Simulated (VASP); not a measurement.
# Zr2B3 (P-3m1) in VASP: single point with PBE

Aim: the single point of Zr2B3 with PBE.

Everything below comes from runs of VASP 6.6.1. Logs are shortened: lines on timing, memory, paths and dates and some standing lists are left out, and cuts for length are marked.

### 1 The cell of the first run

Symmetry: P-3m1, No. 164, trigonal system. The conventional cell has a = 3.972 Å, b = 3.972 Å, c = 4.970 Å, α = 90.00°, β = 90.00°, γ = 120.00°. Zr (site symmetry 3m) has 8 B at 2.29 to 2.60 Å within 3.0 Å. B (site symmetry 3m) has 5 Zr at 2.29 to 2.53 Å and 3 B at 2.63 Å within 3.0 Å. B (site symmetry -3m) has 6 Zr at 2.60 Å and 6 B at 2.63 Å within 3.4 Å.

### 2 Single point, PBE

The input, INCAR:

```
SYSTEM = Zr2B3
PREC = Accurate
ENCUT = 500
EDIFF = 1E-6
ISMEAR = 0
SIGMA = 0.2
LREAL = .False.
LASPH = .True.
NELM = 120
ALGO = Normal
ISIF = 2
LWAVE = .False.
LCHARG = .True.
GGA = PE
LELF = .True.
LVHAR = .True.
NBANDS = 44
GGA_COMPAT = .False.
```

The input, KPOINTS:

```
regular mesh
0
Gamma
  6 4 4
  0 0 0
```

The input, POSCAR:

```
Zr2B3
1.0
   -3.9723708874      0.0000000000      0.0000000000
    0.0000000000      0.0000000000     -4.9695990166
    0.0000000000     -6.8803482035      0.0000000000
Zr B
4 6
Direct
    0.5000000000      0.7514355780      0.8333333333
    1.0000000000      0.7514355780      0.3333333333
    1.0000000000      0.2485644220      0.6666666667
    0.5000000000      0.2485644220      0.1666666667
    0.5000000000      0.2600667636      0.8333333333
    1.0000000000      0.2600667636      0.3333333333
    1.0000000000      0.7399332364      0.6666666667
    0.5000000000      0.7399332364      0.1666666667
    0.0000000000      1.0000000000      1.0000000000
    0.5000000000      1.0000000000      0.5000000000
```

Potentials or basis: VASP PAW PBE potentials, release 64 (Zr_sv, B).

Run with:

```bash
cat potpaw_PBE.64/Zr_sv/POTCAR potpaw_PBE.64/B/POTCAR > POTCAR
mpirun -np 1 vasp_std > vasp.out
```

OUTCAR:

```text
SYSTEM = Zr2B3
   PREC = Accurate
   ENCUT = 500
   EDIFF = 1E-6
   ISMEAR = 0
   LREAL = .False.
   LASPH = .True.
   NELM = 120
   ISIF = 2
   GGA = PE

 ion  position               nearest neighbor table
   1  0.500  0.751  0.833-   7 2.29   7 2.29   8 2.29   5 2.44   5 2.53  10 2.60   9 2.60   9 2.60
                             3 3.37   3 3.37   4 3.37   3 3.39   3 3.39   4 3.39
   2  0.000  0.751  0.333-   8 2.29   8 2.29   7 2.29   6 2.44   6 2.53   9 2.60  10 2.60  10 2.60
                             4 3.37   4 3.37   3 3.37   4 3.39   4 3.39   3 3.39
   3  0.000  0.249  0.667-   5 2.29   5 2.29   6 2.29   7 2.44   7 2.53   9 2.60  10 2.60  10 2.60
                             1 3.37   1 3.37   2 3.37   1 3.39   1 3.39   2 3.39
   4  0.500  0.249  0.167-   6 2.29   6 2.29   5 2.29   8 2.44   8 2.53  10 2.60   9 2.60   9 2.60
                             2 3.37   2 3.37   1 3.37   2 3.39   2 3.39   1 3.39
   5  0.500  0.260  0.833-   3 2.29   3 2.29   4 2.29   1 2.44   1 2.53
   6  0.000  0.260  0.333-   4 2.29   4 2.29   3 2.29   2 2.44   2 2.53
   7  0.000  0.740  0.667-   1 2.29   1 2.29   2 2.29   3 2.44   3 2.53
   8  0.500  0.740  0.167-   2 2.29   2 2.29   1 2.29   4 2.44   4 2.53
   9  0.000  0.000  0.000-   2 2.60   3 2.60   1 2.60   4 2.60   1 2.60   4 2.60
  10  0.500  0.000  0.500-   1 2.60   4 2.60   3 2.60   2 2.60   2 2.60   3 2.60

  LATTYP: Found a simple orthorhombic cell.
 ALAT       =     3.9723708874
 B/A-ratio  =     1.2510410426
 C/A-ratio  =     1.7320508076

  Lattice vectors:

 A1 = (  -3.9723708874,   0.0000000000,   0.0000000000)
 A2 = (   0.0000000000,   0.0000000000,  -4.9695990166)
 A3 = (   0.0000000000,  -6.8803482035,   0.0000000000)

Analysis of symmetry for initial positions (statically):
=====================================================================
 Subroutine PRICEL returns following result:

  LATTYP: Found a hexagonal cell.
 ALAT       =     3.9723708874
 C/A-ratio  =     1.2510410426

  Lattice vectors:

 A1 = (  -1.9861854437,  -3.4401741017,   0.0000000000)
 A2 = (  -1.9861854437,   3.4401741018,   0.0000000000)
 A3 = (   0.0000000000,   0.0000000000,  -4.9695990166)

   2 primitive cells build up your supercell.

 Routine SETGRP: Setting up the symmetry group for a
 simple orthorhombic supercell.

 Subroutine GETGRP returns: Found  4 space group operations
 (whereof  4 operations were pure point group operations)
 out of a pool of  8 trial point group operations.

The static configuration has the point symmetry C_2h.

Analysis of symmetry for dynamics (positions and initial velocities):
=====================================================================
 Subroutine PRICEL returns following result:

  LATTYP: Found a hexagonal cell.
 ALAT       =     3.9723708874
 C/A-ratio  =     1.2510410426

  Lattice vectors:

 A1 = (  -1.9861854437,  -3.4401741017,   0.0000000000)
 A2 = (  -1.9861854437,   3.4401741018,   0.0000000000)
 A3 = (   0.0000000000,   0.0000000000,  -4.9695990166)

   2 primitive cells build up your supercell.

 Routine SETGRP: Setting up the symmetry group for a
 simple orthorhombic supercell.

 Subroutine GETGRP returns: Found  4 space group operations
 (whereof  4 operations were pure point group operations)
 out of a pool of  8 trial point group operations.

The dynamic configuration has the point symmetry C_2h.

 Subroutine INISYM returns: Found  4 space group operations
 (whereof  4 operations are pure point group operations),
 and found     2 'primitive' translations

----------------------------------------------------------------------------------------

                                     Primitive cell

  volume of cell :      67.9128

  direct lattice vectors                    reciprocal lattice vectors
    -1.986185444 -3.440174102  0.000000000    -0.251738830 -0.145341481  0.000000000
    -1.986185444  3.440174102  0.000000000    -0.251738830  0.145341481  0.000000000
     0.000000000  0.000000000 -4.969599017     0.000000000  0.000000000 -0.201223478

  length of vectors
     3.972370887  3.972370887  4.969599017     0.290682963  0.290682963  0.201223478

  position of ions in fractional coordinates (direct lattice)
     0.333333333  0.666666667  0.751435578
     0.666666667  0.333333333  0.248564422
     0.333333333  0.666666667  0.260066764
     0.666666667  0.333333333  0.739933236
     0.000000000  1.000000000  0.000000000

  ion indices of the primitive-cell ions
   primitive index   ion index
                 1           1
                 2           4
                 3           5
                 4           8
                 5          10

----------------------------------------------------------------------------------------

 KPOINTS: regular mesh

Automatic generation of k-mesh.
 Grid dimensions read from file:
 generate k-points for:    6    4    4

 Generating k-lattice:

  Cartesian coordinates                     Fractional coordinates (reciprocal lattice)
    -0.041956472  0.000000000  0.000000000     0.166666667  0.000000000  0.000000000
     0.000000000  0.000000000 -0.050305870     0.000000000  0.250000000  0.000000000
     0.000000000 -0.036335370  0.000000000     0.000000000  0.000000000  0.250000000

  Length of vectors
     0.041956472  0.050305870  0.036335370

  Shift w.r.t. Gamma in fractional coordinates (k-lattice)
     0.000000000  0.000000000  0.000000000

 Subroutine IBZKPT returns following result:
 ===========================================

 Found     40 irreducible k-points:

 Following reciprocal coordinates:
            Coordinates               Weight
  0.000000  0.000000  0.000000      1.000000
  0.166667  0.000000  0.000000      2.000000
  0.333333  0.000000  0.000000      2.000000
  0.500000  0.000000  0.000000      1.000000
  0.000000  0.250000  0.000000      2.000000
  0.166667  0.250000  0.000000      4.000000
[... 16 lines left out ...]
  0.500000  0.250000  0.250000      2.000000
  0.500000  0.250000 -0.250000      2.000000
 [... further k-points ...]
   k-points           NKPTS =     40   k-points in BZ     NKDIM =     40   number of bands    NBANDS=     44
   number of dos      NEDOS =    301   number of ions     NIONS =     10
   total plane-waves  NPLWV =  54000
   dimension x,y,z NGX =    30 NGY =   36 NGZ =   50
   dimension x,y,z NGXF=    60 NGYF=   72 NGZF=  100
   ions per type =               4   6
   NGX,Y,Z   is equivalent  to a cutoff of  12.56, 12.04, 12.08 a.u.
   NGXF,Y,Z  is equivalent  to a cutoff of  25.11, 24.09, 24.16 a.u.
 SYSTEM =  Zr2B3
   PREC   = accura    normal or accurate (medium, high low for compatibility)
   ISTART =      0    job   : 0-new  1-cont  2-samecut
   ICHARG =      2    charge: 1-file 2-atom 10-const
   ISPIN  =      1    spin polarized calculation?
   LNONCOLLINEAR =      F non collinear calculations
   LSORBIT =      F    spin-orbit coupling
   LASPH  =      T    aspherical Exc in radial PAW
   ENCUT  =  500.0 eV  36.75 Ry    6.06 a.u.   7.24  9.06 12.54*2*pi/ulx,y,z
   NELM   =    120;   NELMIN=  2; NELMDL= -5     # of ELM steps
   EDIFF  = 0.1E-05   stopping-criterion for ELM
   LREAL  =      F    real-space projection
   EDIFFG = 0.1E-04   stopping-criterion for IOM
   NSW    =      0    number of steps for IOM
   IBRION =     -1    ionic relax: 0-MD 1-quasi-New 2-CG
   NFREE  =      0    steps in history (QN), initial steepest desc. (CG)
   ISIF   =      2    stress and relaxation
   ISYM   =      2    0-nonsym 1-usesym 2-fastsym
   POTIM  = 0.5000    time-step for ionic-motion
   TEBEG  =    0.0;   TEEND  =   0.0 temperature during run
   PSTRESS=    0.0 pullay stress
   NELECT =      66.0000    total number of electrons
   NUPDOWN=      -1.0000    fix difference up-down
   EMIN   =  10.00;   EMAX   =-10.00  energy-range for DOS
   EFERMI =   0.00;   METHOD = LEGACY
   ISMEAR =     0;   SIGMA  =   0.20  broadening in eV -4-tet -1-fermi 0-gaus
   EFERMI_NEDOS =   21; number of points for ismear=-14 and -15
   IALGO  =     38    algorithm
   IMIX   =      4    mixing-type and parameters
     AMIX     =   0.40;   BMIX     =  1.00
     AMIX_MAG =   1.60;   BMIX_MAG =  1.00
  volume/ion in A,a.u.               =      13.58        91.66
  Fermi-wavevector in a.u.,A,eV,Ry     =   1.287051  2.432173 22.538041  1.656499
  Thomas-Fermi vector in A             =   2.419088
   LORBIT       =      0    0 simple, 1 ext, 2 COOP (PROOUT), +10 PAW based schemes
   GGA     = PE    functional components
   LHFCALC =     F    Hartree Fock is set to
   AEXX    =    0.0000 exact exchange contribution
   IVDW    =     0    specifies the selected vdW correction
   LEPSILON=     F    determine dielectric tensor
   LRPA    =     F    only Hartree local field effects (RPA)
 non-spin polarized calculation
 Gauss-broadening in eV      SIGMA  =   0.20
  energy-cutoff  :      500.00
  volume of cell :      135.83
 maximum number of plane-waves:      3472
 NGX is ok and might be reduce to    30

 number of electron      66.0000002 magnetization

 Free energy of the ion-electron system (eV)
  ---------------------------------------------------
  ext. energy  EPLUGINS =         0.00000000
  ---------------------------------------------------
  free energy    TOTEN  =       -72.38049877 eV

  energy without entropy =      -72.31418268  energy(sigma->0) =      -72.34734072

 E-fermi :   8.0136     XC(G=0): -11.3473

 val. band max:        8.0096161509   @ k =   0.1667   0.2500   0.2500
 cond. band min:       8.0136372943   @ k =   0.0000   0.2500   0.0000
 fundamental gap:      0.0040211433
 Fermi energy:         8.0135519159

 k-point     1 :       0.0000    0.0000    0.0000
  band No.  band energies     occupation
      1     -40.3659      2.00000
      2     -40.3310      2.00000
      3     -40.3033      2.00000
      4     -40.2825      2.00000
      5     -18.6825      2.00000
      6     -18.6812      2.00000
[... 36 lines left out ...]
     43      10.5826      0.00000
     44      10.8228      0.00000
[... 1040 lines left out ...]
      4     -40.3073      2.00000
      5     -18.7252      2.00000
      6     -18.7252      2.00000
[... 36 lines left out ...]
     43      12.0167      0.00000
     44      12.0167      0.00000

 [... further k-points ...]

------------------------ aborting loop because EDIFF is reached ----------------------------------------

  FORCE on cell =-STRESS in cart. coord.  units (eV):
  Direction    XX          YY          ZZ          XY          YZ          ZX
  --------------------------------------------------------------------------------------
  -------------------------------------------------------------------------------------
  Total       -0.0526085      0.1356327      0.2846023      0.0000000     -0.0129798      0.0000000
  in kB       -0.6205619      1.5999020      3.3571238      0.0000000     -0.1531083      0.0000000
  external PRESSURE =       1.4454880 kB  Pullay stress =       0.0000000 kB

 VOLUME and BASIS-vectors are now :
 -----------------------------------------------------------------------------
  energy-cutoff  :      500.00
  volume of cell :      135.83
      direct lattice vectors                 reciprocal lattice vectors
    -3.972370887  0.000000000  0.000000000    -0.251738830  0.000000000  0.000000000
     0.000000000  0.000000000 -4.969599017     0.000000000  0.000000000 -0.201223478
     0.000000000 -6.880348203  0.000000000     0.000000000 -0.145341481  0.000000000

 POSITION                                       TOTAL-FORCE (eV/Angst)
 -----------------------------------------------------------------------------------
     -1.98619     -5.73362     -3.73433        -0.000000     -0.004836      0.004018
      0.00000     -2.29345     -3.73433        -0.000000     -0.004836      0.004018
      0.00000     -4.58690     -1.23527         0.000000      0.004836     -0.004018
     -1.98619     -1.14672     -1.23527         0.000000      0.004836     -0.004018
     -1.98619     -5.73362     -1.29243         0.000000     -0.005160     -0.040954
      0.00000     -2.29345     -1.29243         0.000000     -0.005160     -0.040954
      0.00000     -4.58690     -3.67717         0.000000      0.005160      0.040954
     -1.98619     -1.14672     -3.67717         0.000000      0.005160      0.040954
      0.00000      0.00000      0.00000         0.000000     -0.000000     -0.000000
     -1.98619     -3.44017      0.00000         0.000000      0.000000      0.000000
 -----------------------------------------------------------------------------------
    total drift:                               -0.000000     -0.000000     -0.000000

  FREE ENERGIE OF THE ION-ELECTRON SYSTEM (eV)
  ---------------------------------------------------
  free  energy   TOTEN  =       -72.3804987689 eV

  energy  without entropy=      -72.3141826808  energy(sigma->0) =      -72.34734072
```

It took 3.2 min on 1 thread of Intel Xeon 8481C, shared host; peak memory 0.32 GiB.

What came out:

| Item | Value |
| --- | --- |
| Free energy | -72.3805 eV |
| Pressure | 0.1 GPa |
| Largest force | 0.041 eV/Å |
| Band gap on the k mesh | zero (bands 33 and 34 overlap by 1.51 eV) |

Forces in eV/Å, atoms in the order of the input:
```
Zr   0.000 -0.005  0.004
Zr   0.000 -0.005  0.004
Zr   0.000  0.005 -0.004
Zr   0.000  0.005 -0.004
B    0.000 -0.005 -0.041
B    0.000 -0.005 -0.041
B    0.000  0.005  0.041
B    0.000  0.005  0.041
B    0.000  0.000  0.000
B    0.000  0.000  0.000
```

Stress tensor (GPa, compression positive):
```
-0.06  0.00  0.00
 0.00  0.16 -0.02
 0.00 -0.02  0.34
```
